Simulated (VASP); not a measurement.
**AgI: single point with r2SCAN**

Crystal: AgI.

```xyz
16
Lattice="0.0000 6.5771 6.5771 6.5771 0.0000 6.5771 6.5771 6.5771 0.0000" Properties=species:S:1:pos:R:3 pbc="T T T"
Ag    0.0104    0.0000   -0.0030
Ag    3.2731    3.2889   -0.0034
Ag    3.2968   -0.0020    3.2839
Ag    6.5872    3.2911    3.2956
Ag    0.0083    3.2925    3.2819
Ag    3.3029    6.5734    3.3020
Ag    3.2920    3.2843    6.5797
Ag    6.5827    6.5805    6.5886
I     1.6363    1.6415    1.6414
I     4.9157    4.9362    1.6393
I     4.9232    1.6493    4.9279
I     8.2212    4.9242    4.9393
I     1.6408    4.9379    4.9266
I     4.9317    8.2154    4.9313
I     4.9355    4.9423    8.2161
I     8.2205    8.2161    8.2267
```

```json
{"Program": "VASP 6.6.1", "Task": "single point", "Functional": "r2SCAN", "Potentials or basis": "VASP PAW PBE potentials, release 64 (Ag, I)", "Cutoff": "440 eV", "k mesh": "2 × 2 × 2", "Occupations": "fermi-dirac, width 0.069 eV", "Spin": "no spin polarisation"}
```

| Quantity | Value |
| --- | --- |
| Pressure | 0.0 GPa |
| Largest force | 0.076 eV/Å |
| Band gap on the k mesh | 1.78 eV |

Forces on the atoms (eV/Å):
```
Ag  -0.048 -0.005 -0.004
Ag   0.036 -0.027  0.008
Ag  -0.032 -0.004  0.011
Ag  -0.036  0.009 -0.033
Ag  -0.031 -0.007  0.012
Ag  -0.025  0.009 -0.022
Ag  -0.024  0.015  0.004
Ag   0.002  0.006 -0.034
I    0.021 -0.013  0.020
I    0.068 -0.031 -0.004
I    0.028 -0.016  0.012
I   -0.006  0.065 -0.039
I    0.008 -0.033  0.030
I    0.033  0.049  0.021
I   -0.018 -0.046  0.012
I    0.023  0.029  0.005
```

Stress tensor (GPa, compression positive):
```
0.02 0.03 0.00
0.03 0.02 0.08
0.00 0.08 0.02
```

Levels at points of the mesh, in eV from the valence-band top:
```csv
k point,band 69,band 70,band 71,band 72,band 73,band 74,band 75,band 76
"(0.00, 0.00, 0.00)",-0.67,-0.01,-0.01,0.00,1.78,3.20,3.21,3.22
"(0.50, 0.00, 0.00)",-0.36,-0.36,-0.35,-0.35,3.03,3.03,4.22,4.23
"(0.00, 0.50, 0.00)",-0.35,-0.35,-0.34,-0.34,3.02,3.03,4.23,4.23
"(0.00, 0.00, 0.50)",-0.36,-0.35,-0.34,-0.34,3.02,3.03,4.22,4.23
"(0.50, 0.50, 0.50)",-0.36,-0.36,-0.35,-0.35,3.03,3.04,4.22,4.23
"(0.50, 0.50, 0.00)",-0.69,-0.68,-0.68,-0.67,3.74,3.74,4.22,4.23
"(0.00, 0.50, 0.50)",-0.69,-0.68,-0.68,-0.67,3.73,3.74,4.22,4.23
"(0.50, 0.00, 0.50)",-0.68,-0.68,-0.68,-0.67,3.74,3.74,4.23,4.23
```

Run time: 22 min on 1 thread of Oxide Virtual Turin-like Processor, with other jobs on the host, peak memory 0.7 GiB.

Caveat: the atoms stand as in a frame of molecular dynamics; the structure was generated, so it needn't be the stable form of AgI; the PAW data sets were made with another functional, which shifts forces and pressure a little; spin-orbit coupling is left out, which moves the levels of the heavy elements.
